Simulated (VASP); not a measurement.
# Au (Fm-3m) in VASP: single point with PBE+D3(BJ)

Aim: the single point of Au with PBE+D3(BJ).

All numbers are computed with VASP 6.6.1; they aren't measurements. Logs are shortened: lines on timing, memory, paths and dates and some standing lists are left out, and cuts for length are marked.

### Step 1. The cell of the first run

It takes space group Fm-3m (No. 225, cubic). Conventional cell: a = 4.080 Å, b = 4.080 Å, c = 4.080 Å, α = 90.00°, β = 90.00°, γ = 90.00°. Within 3.8 Å of Au (site symmetry m-3m) lie 12 Au at 2.88 Å.

### Step 2. Single point, PBE+D3(BJ)

File INCAR:

```
SYSTEM = Au
ALGO = Normal ; EDIFF = 1E-6
ENCUT = 500 ; GGA = PE
GGA_COMPAT = .FALSE. ; ISIF = 2
ISMEAR = 0 ; IVDW = 12
LASPH = .TRUE. ; LCHARG = .FALSE.
LREAL = .FALSE. ; LWAVE = .FALSE.
NBANDS = 12 ; NELM = 120
PREC = Accurate ; SIGMA = 0.1
```

File KPOINTS:

```
k-points
0
G
  8 8 8
  0 0 0
```

File POSCAR:

```
Au
1.0
    0.0000000000      2.0400000000      2.0400000000
    2.0400000000      0.0000000000      2.0400000000
    2.0400000000      2.0400000000      0.0000000000
Au
1
Direct
    0.0000000000      0.0000000000      0.0000000000
```

Potentials or basis: VASP PAW PBE potentials, release 64 (Au).

The run is started by

```console
$ cat potpaw_PBE.64/Au/POTCAR > POTCAR
$ mpirun -np 1 vasp_std > vasp.out
```

OUTCAR:

```text
SYSTEM = Au
   EDIFF = 1E-6
   ENCUT = 500
   GGA = PE
   ISIF = 2
   ISMEAR = 0
   IVDW = 12
   LASPH = .TRUE.
   LREAL = .FALSE.
   NELM = 120
   PREC = Accurate
 IVDW          = 12

 ion  position               nearest neighbor table
   1  0.000  0.000  0.000-

  LATTYP: Found a face centered cubic cell.
 ALAT       =     4.0800000000

  Lattice vectors:

 A1 = (   0.0000000000,   2.0400000000,   2.0400000000)
 A2 = (   2.0400000000,   0.0000000000,   2.0400000000)
 A3 = (   2.0400000000,   2.0400000000,   0.0000000000)

Analysis of symmetry for initial positions (statically):
=====================================================================
 Subroutine PRICEL returns:
 Original cell was already a primitive cell.

 Routine SETGRP: Setting up the symmetry group for a
 face centered cubic supercell.

 Subroutine GETGRP returns: Found 48 space group operations
 (whereof 48 operations were pure point group operations)
 out of a pool of 48 trial point group operations.

The static configuration has the point symmetry O_h .

Analysis of symmetry for dynamics (positions and initial velocities):
=====================================================================
 Subroutine PRICEL returns:
 Original cell was already a primitive cell.

 Routine SETGRP: Setting up the symmetry group for a
 face centered cubic supercell.

 Subroutine GETGRP returns: Found 48 space group operations
 (whereof 48 operations were pure point group operations)
 out of a pool of 48 trial point group operations.

The dynamic configuration has the point symmetry O_h .

 Subroutine INISYM returns: Found 48 space group operations
 (whereof 48 operations are pure point group operations),
 and found     1 'primitive' translations

----------------------------------------------------------------------------------------

                                     Primitive cell

  volume of cell :      16.9793

  direct lattice vectors                    reciprocal lattice vectors
     0.000000000  2.040000000  2.040000000    -0.245098039  0.245098039  0.245098039
     2.040000000  0.000000000  2.040000000     0.245098039 -0.245098039  0.245098039
     2.040000000  2.040000000  0.000000000     0.245098039  0.245098039 -0.245098039

  length of vectors
     2.884995667  2.884995667  2.884995667     0.424522257  0.424522257  0.424522257

  position of ions in fractional coordinates (direct lattice)
     0.000000000  0.000000000  0.000000000

  ion indices of the primitive-cell ions
   primitive index   ion index
                 1           1

----------------------------------------------------------------------------------------

 KPOINTS: k-points

Automatic generation of k-mesh.
 Grid dimensions read from file:
 generate k-points for:    8    8    8

 Generating k-lattice:

  Cartesian coordinates                     Fractional coordinates (reciprocal lattice)
    -0.030637255  0.030637255  0.030637255     0.125000000  0.000000000  0.000000000
     0.030637255 -0.030637255  0.030637255     0.000000000  0.125000000  0.000000000
     0.030637255  0.030637255 -0.030637255     0.000000000  0.000000000  0.125000000

  Length of vectors
     0.053065282  0.053065282  0.053065282

  Shift w.r.t. Gamma in fractional coordinates (k-lattice)
     0.000000000  0.000000000  0.000000000

 Subroutine IBZKPT returns following result:
 ===========================================

 Found     29 irreducible k-points:

 Following reciprocal coordinates:
            Coordinates               Weight
  0.000000  0.000000  0.000000      1.000000
  0.125000  0.000000  0.000000      8.000000
  0.250000  0.000000  0.000000      8.000000
  0.375000  0.000000  0.000000      8.000000
  0.500000  0.000000  0.000000      4.000000
  0.125000  0.125000  0.000000      6.000000
[... 16 lines left out ...]
  0.500000  0.250000  0.125000     48.000000
 -0.375000  0.250000  0.125000     24.000000
 [... further k-points ...]
   k-points           NKPTS =     29   k-points in BZ     NKDIM =     29   number of bands    NBANDS=     12
   number of dos      NEDOS =    301   number of ions     NIONS =      1
   total plane-waves  NPLWV =  13824
   dimension x,y,z NGX =    24 NGY =   24 NGZ =   24
   dimension x,y,z NGXF=    48 NGYF=   48 NGZF=   48
   ions per type =               1
   NGX,Y,Z   is equivalent  to a cutoff of  13.83, 13.83, 13.83 a.u.
   NGXF,Y,Z  is equivalent  to a cutoff of  27.66, 27.66, 27.66 a.u.
 SYSTEM =  Au
   PREC   = accura    normal or accurate (medium, high low for compatibility)
   ISTART =      0    job   : 0-new  1-cont  2-samecut
   ICHARG =      2    charge: 1-file 2-atom 10-const
   ISPIN  =      1    spin polarized calculation?
   LNONCOLLINEAR =      F non collinear calculations
   LSORBIT =      F    spin-orbit coupling
   LASPH  =      T    aspherical Exc in radial PAW
   ENCUT  =  500.0 eV  36.75 Ry    6.06 a.u.   5.26  5.26  5.26*2*pi/ulx,y,z
   NELM   =    120;   NELMIN=  2; NELMDL= -5     # of ELM steps
   EDIFF  = 0.1E-05   stopping-criterion for ELM
   LREAL  =      F    real-space projection
   EDIFFG = 0.1E-04   stopping-criterion for IOM
   NSW    =      0    number of steps for IOM
   IBRION =     -1    ionic relax: 0-MD 1-quasi-New 2-CG
   NFREE  =      0    steps in history (QN), initial steepest desc. (CG)
   ISIF   =      2    stress and relaxation
   ISYM   =      2    0-nonsym 1-usesym 2-fastsym
   POTIM  = 0.5000    time-step for ionic-motion
   TEBEG  =    0.0;   TEEND  =   0.0 temperature during run
   PSTRESS=    0.0 pullay stress
   NELECT =      11.0000    total number of electrons
   NUPDOWN=      -1.0000    fix difference up-down
   EMIN   =  10.00;   EMAX   =-10.00  energy-range for DOS
   EFERMI =   0.00;   METHOD = LEGACY
   ISMEAR =     0;   SIGMA  =   0.10  broadening in eV -4-tet -1-fermi 0-gaus
   EFERMI_NEDOS =   21; number of points for ismear=-14 and -15
   IALGO  =     38    algorithm
   IMIX   =      4    mixing-type and parameters
     AMIX     =   0.40;   BMIX     =  1.00
     AMIX_MAG =   1.60;   BMIX_MAG =  1.00
  volume/ion in A,a.u.               =      16.98       114.58
  Fermi-wavevector in a.u.,A,eV,Ry     =   1.416551  2.676893 27.301680  2.006617
  Thomas-Fermi vector in A             =   2.537874
   LORBIT       =      0    0 simple, 1 ext, 2 COOP (PROOUT), +10 PAW based schemes
   GGA     = PE    functional components
   LHFCALC =     F    Hartree Fock is set to
   AEXX    =    0.0000 exact exchange contribution
   IVDW    =    12    specifies the selected vdW correction
   LEPSILON=     F    determine dielectric tensor
   LRPA    =     F    only Hartree local field effects (RPA)
 non-spin polarized calculation
 Gauss-broadening in eV      SIGMA  =   0.10
  energy-cutoff  :      500.00
  volume of cell :       16.98
 maximum number of plane-waves:       445
 NGX is ok and might be reduce to    24

 number of electron      11.0000000 magnetization

 Free energy of the ion-electron system (eV)
  ---------------------------------------------------
  ext. energy  EPLUGINS =         0.00000000
  ---------------------------------------------------
  free energy    TOTEN  =        -3.15644859 eV

  energy without entropy =       -3.15332631  energy(sigma->0) =       -3.15488745

 E-fermi :   9.4854     XC(G=0): -12.7371

 val. band max:        9.4112279384   @ k =   0.5000   0.2500   0.1250
 cond. band min:       9.6792880542   @ k =   0.5000   0.3750   0.1250
 fundamental gap:      0.2680601158
 Fermi energy:         9.4853777539

 k-point     1 :       0.0000    0.0000    0.0000
  band No.  band energies     occupation
      1      -0.3578      2.00000
      2       4.8320      2.00000
      3       4.8320      2.00000
      4       4.8320      2.00000
      5       6.3580      2.00000
      6       6.3580      2.00000
      7      24.0534      0.00000
      8      28.0756      0.00000
      9      28.0756      0.00000
     10      28.0756      0.00000
     11      32.9890      0.00000
     12      37.6753      0.00000

 k-point     2 :       0.1250    0.0000    0.0000
  band No.  band energies     occupation
      1       0.1755      2.00000
      2       4.6785      2.00000
      3       4.9971      2.00000
      4       4.9971      2.00000
      5       6.2988      2.00000
      6       6.2988      2.00000
      7      24.5179      0.00000
      8      25.5196      0.00000
      9      28.6976      0.00000
     10      28.6976      0.00000
     11      33.0150      0.00000
     12      35.3055      0.00000

 k-point     3 :       0.2500    0.0000    0.0000
  band No.  band energies     occupation
      1       1.4475      2.00000
      2       4.6970      2.00000
      3       5.1125      2.00000
      4       5.1125      2.00000
      5       6.5229      2.00000
      6       6.5229      2.00000
      7      20.7384      0.00000
      8      25.1347      0.00000
      9      29.5400      0.00000
     10      29.5400      0.00000
     11      31.3158      0.00000
     12      32.5909      0.00000

 k-point     4 :       0.3750    0.0000    0.0000
  band No.  band energies     occupation
      1       2.1510      2.00000
      2       4.9094      2.00000
      3       4.9094      2.00000
      4       6.3549      2.00000
      5       7.2034      2.00000
      6       7.2034      2.00000
      7      15.8366      0.00000
      8      24.0289      0.00000
      9      27.7294      0.00000
     10      27.7294      0.00000
     11      33.6032      0.00000
     12      33.6033      0.00000

 k-point     5 :       0.5000    0.0000    0.0000
  band No.  band energies     occupation
      1       2.1935      2.00000
      2       4.7938      2.00000
      3       4.7938      2.00000
      4       7.5666      2.00000
      5       7.5666      2.00000
      6       8.5624      2.00000
      7      12.6330      0.00000
      8      23.5048      0.00000
      9      26.6985      0.00000
     10      26.6985      0.00000
     11      34.5229      0.00000
     12      34.5229      0.00000
[... 228 lines left out ...]
      1       2.4415      2.00000
      2       2.7593      2.00000
      3       7.5218      2.00000
      4       7.8914      2.00000
      5       7.8914      2.00000
      6      10.5487      0.00000
      7      15.3455      0.00000
      8      19.5579      0.00000
      9      19.5579      0.00000
     10      26.7891      0.00000
     11      29.4062      0.00000
     12      37.0236      0.00000

 k-point    22 :       0.3750    0.2500    0.1250
  band No.  band energies     occupation
      1       2.5656      2.00000
      2       3.9112      2.00000
      3       4.8701      2.00000
      4       6.0696      2.00000
      5       6.1630      2.00000
      6       7.6531      2.00000
      7      20.8804      0.00000
      8      22.6372      0.00000
      9      25.7669      0.00000
     10      28.5195      0.00000
     11      30.4891      0.00000
     12      33.6902      0.00000

 k-point    23 :       0.5000    0.2500    0.1250
  band No.  band energies     occupation
      1       3.2159      2.00000
      2       4.3385      2.00000
      3       4.5416      2.00000
      4       5.8757      2.00000
      5       7.0702      2.00000
      6       9.4112      1.70565
      7      16.5694      0.00000
      8      21.5108      0.00000
      9      23.8832      0.00000
     10      28.0792      0.00000
     11      32.0189      0.00000
     12      35.7561      0.00000

 k-point    24 :      -0.3750    0.2500    0.1250
  band No.  band energies     occupation
      1       3.2155      2.00000
      2       4.1555      2.00000
      3       5.2690      2.00000
      4       5.6689      2.00000
      5       7.4264      2.00000
      6      12.1891      0.00000
      7      12.6232      0.00000
      8      21.7559      0.00000
      9      22.6889      0.00000
     10      27.2334      0.00000
     11      33.4452      0.00000
     12      36.4448      0.00000

 [... further k-points ...]

------------------------ aborting loop because EDIFF is reached ----------------------------------------

 Edisp (eV)   -0.66804

 E8    (eV) :    -0.3003

  FORCE on cell =-STRESS in cart. coord.  units (eV):
  Direction    XX          YY          ZZ          XY          YZ          ZX
  --------------------------------------------------------------------------------------
  -------------------------------------------------------------------------------------
  Total       0.37194     0.37194     0.37194     0.00000     0.00000     0.00000
  in kB      35.09612    35.09612    35.09612     0.00000     0.00000     0.00000
  external pressure =       35.10 kB  Pullay stress =        0.00 kB

 VOLUME and BASIS-vectors are now :
 -----------------------------------------------------------------------------
  energy-cutoff  :      500.00
  volume of cell :       16.98
      direct lattice vectors                 reciprocal lattice vectors
     0.000000000  2.040000000  2.040000000    -0.245098039  0.245098039  0.245098039
     2.040000000  0.000000000  2.040000000     0.245098039 -0.245098039  0.245098039
     2.040000000  2.040000000  0.000000000     0.245098039  0.245098039 -0.245098039

 POSITION                                       TOTAL-FORCE (eV/Angst)
 -----------------------------------------------------------------------------------
      0.00000      0.00000      0.00000         0.000000      0.000000      0.000000
 -----------------------------------------------------------------------------------
    total drift:                               -0.000000      0.000000     -0.000000

  FREE ENERGIE OF THE ION-ELECTRON SYSTEM (eV)
  ---------------------------------------------------
  free  energy   TOTEN  =        -3.8244838362 eV

  energy  without entropy=       -3.8213615510  energy(sigma->0) =       -3.82292269
```

Run time: 5 s. Hardware: 1 thread of Intel Xeon 8481C, shared host; peak memory 0.15 GiB.

What came out:

| Property | Result |
| --- | --- |
| Free energy | -3.8245 eV |
| Pressure | 3.5 GPa |
| Band gap on the k mesh | zero (an odd number of electrons rules out a gap without spin polarisation) |
| Dispersion energy per atom | -0.668 eV |

Caveat: the cell stands under pressure; spin-orbit coupling is left out, which moves the levels of the heavy elements.

The gap in the log of VASP goes by the Fermi energy; the results here count the filled bands.